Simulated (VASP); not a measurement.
# Rh (Fm-3m) in VASP: single point with LDA

Aim: the single point of Rh with LDA.

Program: VASP 6.6.1. These are calculated values, not measurements. Logs are shortened: lines on timing, memory, paths and dates and some standing lists are left out, and cuts for length are marked.

## 1. The cell of the first run

It takes space group Fm-3m (No. 225, cubic). Conventional cell: a = 3.754 Å, b = 3.754 Å, c = 3.754 Å, α = 90.00°, β = 90.00°, γ = 90.00°. Rh (site symmetry m-3m) has 12 Rh at 2.65 Å within 3.5 Å.

## 2. Single point, LDA (13.22 Å³/atom)

INCAR reads:

```
SYSTEM = Rh
PREC = Accurate ; ENCUT = 500
EDIFF = 1E-6 ; ISMEAR = 0
SIGMA = 0.05 ; LREAL = .FALSE.
LASPH = .TRUE. ; NELM = 120
ALGO = Normal ; ISIF = 2
LWAVE = .FALSE. ; LCHARG = .FALSE.
NBANDS = 14 ; GGA_COMPAT = .FALSE.
```

KPOINTS reads:

```
Automatic mesh
0
G
  18 18 18
  0 0 0
```

POSCAR reads:

```
Rh
1.0
    0.0000000000      1.8769563056      1.8769563056
    1.8769563056      0.0000000000      1.8769563056
    1.8769563056      1.8769563056      0.0000000000
Rh
1
Direct
    0.0000000000      0.0000000000      0.0000000000
```

Potentials or basis: VASP PAW LDA potentials, release 64 (Rh_pv).

Run with:

```
$ cat potpaw_LDA.64/Rh_pv/POTCAR > POTCAR
$ mpirun -np 1 vasp_std > vasp.out
```

OUTCAR:

```text
SYSTEM = Rh
   PREC = Accurate
   ENCUT = 500
   EDIFF = 1E-6
   ISMEAR = 0
   LREAL = .FALSE.
   LASPH = .TRUE.
   NELM = 120
   ISIF = 2

 ion  position               nearest neighbor table
   1  0.000  0.000  0.000-

  LATTYP: Found a face centered cubic cell.
 ALAT       =     3.7539126112

  Lattice vectors:

 A1 = (   0.0000000000,   1.8769563056,   1.8769563056)
 A2 = (   1.8769563056,   0.0000000000,   1.8769563056)
 A3 = (   1.8769563056,   1.8769563056,   0.0000000000)

Analysis of symmetry for initial positions (statically):
=====================================================================
 Subroutine PRICEL returns:
 Original cell was already a primitive cell.

 Routine SETGRP: Setting up the symmetry group for a
 face centered cubic supercell.

 Subroutine GETGRP returns: Found 48 space group operations
 (whereof 48 operations were pure point group operations)
 out of a pool of 48 trial point group operations.

The static configuration has the point symmetry O_h .

Analysis of symmetry for dynamics (positions and initial velocities):
=====================================================================
 Subroutine PRICEL returns:
 Original cell was already a primitive cell.

 Routine SETGRP: Setting up the symmetry group for a
 face centered cubic supercell.

 Subroutine GETGRP returns: Found 48 space group operations
 (whereof 48 operations were pure point group operations)
 out of a pool of 48 trial point group operations.

The dynamic configuration has the point symmetry O_h .

 Subroutine INISYM returns: Found 48 space group operations
 (whereof 48 operations are pure point group operations),
 and found     1 'primitive' translations

----------------------------------------------------------------------------------------

                                     Primitive cell

  volume of cell :      13.2249

  direct lattice vectors                    reciprocal lattice vectors
     0.000000000  1.876956306  1.876956306    -0.266388727  0.266388727  0.266388727
     1.876956306  0.000000000  1.876956306     0.266388727 -0.266388727  0.266388727
     1.876956306  1.876956306  0.000000000     0.266388727  0.266388727 -0.266388727

  length of vectors
     2.654417063  2.654417063  2.654417063     0.461398809  0.461398809  0.461398809

  position of ions in fractional coordinates (direct lattice)
     0.000000000  0.000000000  0.000000000

  ion indices of the primitive-cell ions
   primitive index   ion index
                 1           1

----------------------------------------------------------------------------------------

 KPOINTS: Automatic mesh

Automatic generation of k-mesh.
 Grid dimensions read from file:
 generate k-points for:   18   18   18

 Generating k-lattice:

  Cartesian coordinates                     Fractional coordinates (reciprocal lattice)
    -0.014799374  0.014799374  0.014799374     0.055555556  0.000000000  0.000000000
     0.014799374 -0.014799374  0.014799374     0.000000000  0.055555556  0.000000000
     0.014799374  0.014799374 -0.014799374     0.000000000  0.000000000  0.055555556

  Length of vectors
     0.025633267  0.025633267  0.025633267

  Shift w.r.t. Gamma in fractional coordinates (k-lattice)
     0.000000000  0.000000000  0.000000000

 Subroutine IBZKPT returns following result:
 ===========================================

 Found    195 irreducible k-points:

 Following reciprocal coordinates:
            Coordinates               Weight
  0.000000  0.000000  0.000000      1.000000
  0.055556  0.000000  0.000000      8.000000
  0.111111  0.000000  0.000000      8.000000
  0.166667  0.000000  0.000000      8.000000
  0.222222  0.000000  0.000000      8.000000
  0.277778  0.000000  0.000000      8.000000
[... 16 lines left out ...]
 -0.277778  0.055556  0.000000     24.000000
 -0.222222  0.055556  0.000000     24.000000
 [... further k-points ...]
   k-points           NKPTS =    195   k-points in BZ     NKDIM =    195   number of bands    NBANDS=     14
   number of dos      NEDOS =    301   number of ions     NIONS =      1
   total plane-waves  NPLWV =   8000
   dimension x,y,z NGX =    20 NGY =   20 NGZ =   20
   dimension x,y,z NGXF=    40 NGYF=   40 NGZF=   40
   ions per type =               1
   NGX,Y,Z   is equivalent  to a cutoff of  12.53, 12.53, 12.53 a.u.
   NGXF,Y,Z  is equivalent  to a cutoff of  25.05, 25.05, 25.05 a.u.
 SYSTEM =  Rh
   PREC   = accura    normal or accurate (medium, high low for compatibility)
   ISTART =      0    job   : 0-new  1-cont  2-samecut
   ICHARG =      2    charge: 1-file 2-atom 10-const
   ISPIN  =      1    spin polarized calculation?
   LNONCOLLINEAR =      F non collinear calculations
   LSORBIT =      F    spin-orbit coupling
   LASPH  =      T    aspherical Exc in radial PAW
   ENCUT  =  500.0 eV  36.75 Ry    6.06 a.u.   4.84  4.84  4.84*2*pi/ulx,y,z
   NELM   =    120;   NELMIN=  2; NELMDL= -5     # of ELM steps
   EDIFF  = 0.1E-05   stopping-criterion for ELM
   LREAL  =      F    real-space projection
   EDIFFG = 0.1E-04   stopping-criterion for IOM
   NSW    =      0    number of steps for IOM
   IBRION =     -1    ionic relax: 0-MD 1-quasi-New 2-CG
   NFREE  =      0    steps in history (QN), initial steepest desc. (CG)
   ISIF   =      2    stress and relaxation
   ISYM   =      2    0-nonsym 1-usesym 2-fastsym
   POTIM  = 0.5000    time-step for ionic-motion
   TEBEG  =    0.0;   TEEND  =   0.0 temperature during run
   PSTRESS=    0.0 pullay stress
   NELECT =      15.0000    total number of electrons
   NUPDOWN=      -1.0000    fix difference up-down
   EMIN   =  10.00;   EMAX   =-10.00  energy-range for DOS
   EFERMI =   0.00;   METHOD = LEGACY
   ISMEAR =     0;   SIGMA  =   0.05  broadening in eV -4-tet -1-fermi 0-gaus
   EFERMI_NEDOS =   21; number of points for ismear=-14 and -15
   IALGO  =     38    algorithm
   IMIX   =      4    mixing-type and parameters
     AMIX     =   0.40;   BMIX     =  1.00
     AMIX_MAG =   1.60;   BMIX_MAG =  1.00
  volume/ion in A,a.u.               =      13.22        89.25
  Fermi-wavevector in a.u.,A,eV,Ry     =   1.707292  3.226314 39.658878  2.914845
  Thomas-Fermi vector in A             =   2.786171
   LORBIT       =      0    0 simple, 1 ext, 2 COOP (PROOUT), +10 PAW based schemes
   GGA     = CA    functional components
   LHFCALC =     F    Hartree Fock is set to
   AEXX    =    0.0000 exact exchange contribution
   IVDW    =     0    specifies the selected vdW correction
   LEPSILON=     F    determine dielectric tensor
   LRPA    =     F    only Hartree local field effects (RPA)
 non-spin polarized calculation
 Gauss-broadening in eV      SIGMA  =   0.05
  energy-cutoff  :      500.00
  volume of cell :       13.22
 maximum number of plane-waves:       347
   NGX =  9   NGY =  9   NGZ =  9

 number of electron      15.0000002 magnetization

 Free energy of the ion-electron system (eV)
  ---------------------------------------------------
  ext. energy  EPLUGINS =         0.00000000
  ---------------------------------------------------
  free energy    TOTEN  =        -8.68446117 eV

  energy without entropy =       -8.68292293  energy(sigma->0) =       -8.68369205

 E-fermi :  12.4561     XC(G=0): -14.6011

 val. band max:       12.4522296560   @ k =  -0.4444   0.3333   0.1667
 cond. band min:      12.4577540723   @ k =   0.5000   0.3889   0.0556
 fundamental gap:      0.0055244164
 Fermi energy:        12.4561460958

 k-point     1 :       0.0000    0.0000    0.0000
  band No.  band energies     occupation
      1     -33.7934      2.00000
      2     -33.7934      2.00000
      3     -33.7934      2.00000
      4       4.1258      2.00000
      5       9.1389      2.00000
      6       9.1389      2.00000
      7       9.1389      2.00000
      8      11.3973      2.00000
      9      11.3973      2.00000
     10      28.3542      0.00000
     11      32.6730      0.00000
     12      33.9831      0.00000
     13      33.9831      0.00000
     14      33.9831      0.00000

 k-point     2 :       0.0556    0.0000    0.0000
  band No.  band energies     occupation
      1     -33.8202      2.00000
      2     -33.7970      2.00000
      3     -33.7970      2.00000
      4       4.2557      2.00000
      5       9.0792      2.00000
      6       9.1910      2.00000
      7       9.1910      2.00000
      8      11.3669      2.00000
      9      11.3669      2.00000
     10      28.5512      0.00000
     11      32.6718      0.00000
     12      33.2942      0.00000
     13      34.1793      0.00000
     14      34.1793      0.00000

 k-point     3 :       0.1111    0.0000    0.0000
  band No.  band energies     occupation
      1     -33.8968      2.00000
      2     -33.8072      2.00000
      3     -33.8072      2.00000
      4       4.6272      2.00000
      5       8.9306      2.00000
      6       9.3272      2.00000
      7       9.3272      2.00000
      8      11.3011      2.00000
      9      11.3011      2.00000
     10      29.0833      0.00000
     11      31.8464      0.00000
     12      32.6755      0.00000
     13      34.7495      0.00000
     14      34.7495      0.00000

 k-point     4 :       0.1667    0.0000    0.0000
  band No.  band energies     occupation
      1     -34.0130      2.00000
      2     -33.8229      2.00000
      3     -33.8229      2.00000
      4       5.1740      2.00000
      5       8.7891      2.00000
      6       9.4805      2.00000
      7       9.4805      2.00000
      8      11.2789      2.00000
      9      11.2789      2.00000
     10      29.7407      0.00000
     11      30.2481      0.00000
     12      32.6745      0.00000
     13      35.6387      0.00000
     14      35.6387      0.00000

 k-point     5 :       0.2222    0.0000    0.0000
  band No.  band energies     occupation
      1     -34.1539      2.00000
      2     -33.8420      2.00000
      3     -33.8420      2.00000
      4       5.7385      2.00000
      5       8.8405      2.00000
      6       9.5466      2.00000
      7       9.5466      2.00000
      8      11.4139      2.00000
      9      11.4139      2.00000
     10      28.6010      0.00000
     11      30.1657      0.00000
[... 276 lines left out ...]
 k-point    22 :      -0.3333    0.0556    0.0000
  band No.  band energies     occupation
      1     -34.4749      2.00000
      2     -33.9150      2.00000
      3     -33.8809      2.00000
      4       6.2167      2.00000
      5       9.2389      2.00000
      6       9.3527      2.00000
      7      10.3857      2.00000
      8      12.0744      2.00000
      9      12.9609      0.00000
     10      24.6424      0.00000
     11      29.0774      0.00000
     12      32.6742      0.00000
     13      34.5811      0.00000
     14      36.5669      0.00000

 k-point    23 :      -0.2778    0.0556    0.0000
  band No.  band energies     occupation
      1     -34.3483      2.00000
      2     -33.8980      2.00000
      3     -33.8606      2.00000
      4       6.2328      2.00000
      5       9.2960      2.00000
      6       9.5061      2.00000
      7       9.5299      2.00000
      8      11.5725      2.00000
      9      12.3892      1.94176
     10      26.4345      0.00000
     11      29.8110      0.00000
     12      32.6742      0.00000
     13      35.5059      0.00000
     14      37.8357      0.00000

 k-point    24 :      -0.2222    0.0556    0.0000
  band No.  band energies     occupation
      1     -34.2061      2.00000
      2     -33.8771      2.00000
      3     -33.8399      2.00000
      4       5.9980      2.00000
      5       8.7874      2.00000
      6       9.5614      2.00000
      7       9.6151      2.00000
      8      11.1767      2.00000
      9      11.9099      2.00000
     10      28.1358      0.00000
     11      30.2744      0.00000
     12      32.6744      0.00000
     13      35.7208      0.00000
     14      37.5355      0.00000

 [... further k-points ...]
[... 5 lines left out ...]
  --------------------------------------------------------------------------------------
  -------------------------------------------------------------------------------------
  Total        0.0711210      0.0711210      0.0711210     -0.0000000      0.0000000     -0.0000000
  in kB        8.6161996      8.6161996      8.6161996     -0.0000000      0.0000000     -0.0000000
  external PRESSURE =       8.6161996 kB  Pullay stress =       0.0000000 kB

 VOLUME and BASIS-vectors are now :
 -----------------------------------------------------------------------------
  energy-cutoff  :      500.00
  volume of cell :       13.22
      direct lattice vectors                 reciprocal lattice vectors
     0.000000000  1.876956306  1.876956306    -0.266388727  0.266388727  0.266388727
     1.876956306  0.000000000  1.876956306     0.266388727 -0.266388727  0.266388727
     1.876956306  1.876956306  0.000000000     0.266388727  0.266388727 -0.266388727

 POSITION                                       TOTAL-FORCE (eV/Angst)
 -----------------------------------------------------------------------------------
      0.00000      0.00000      0.00000         0.000000     -0.000000      0.000000
 -----------------------------------------------------------------------------------
    total drift:                                0.000000     -0.000000      0.000000

  FREE ENERGIE OF THE ION-ELECTRON SYSTEM (eV)
  ---------------------------------------------------
  free  energy   TOTEN  =        -8.6844611685 eV

  energy  without entropy=       -8.6829229326  energy(sigma->0) =       -8.68369205
```

Run time: 32 s. Hardware: 1 thread of Intel Xeon 8481C, shared host; peak memory 0.14 GiB.

Results:

```
Free energy            : -8.6845 eV
Pressure               : 0.9 GPa
Band gap on the k mesh : zero (an odd number of electrons rules out a gap without spin polarisation)
```

Levels at points of the mesh, in eV from the Fermi level:
| k point | band 3 | band 4 | band 5 | band 6 | band 7 | band 8 | band 9 | band 10 | band 11 | band 12 |
| --- | --- | --- | --- | --- | --- | --- | --- | --- | --- | --- |
| (0.00, 0.00, 0.00) | -46.25 | -8.33 | -3.32 | -3.32 | -3.32 | -1.06 | -1.06 | 15.90 | 20.22 | 21.53 |
| (0.50, 0.00, 0.00) | -46.37 | -6.52 | -3.39 | -3.39 | 0.61 | 0.61 | 0.64 | 8.98 | 15.43 | 20.22 |
| (0.50, 0.50, 0.00) | -46.56 | -6.74 | -6.36 | 0.59 | 1.05 | 1.05 | 3.24 | 12.74 | 13.42 | 13.42 |
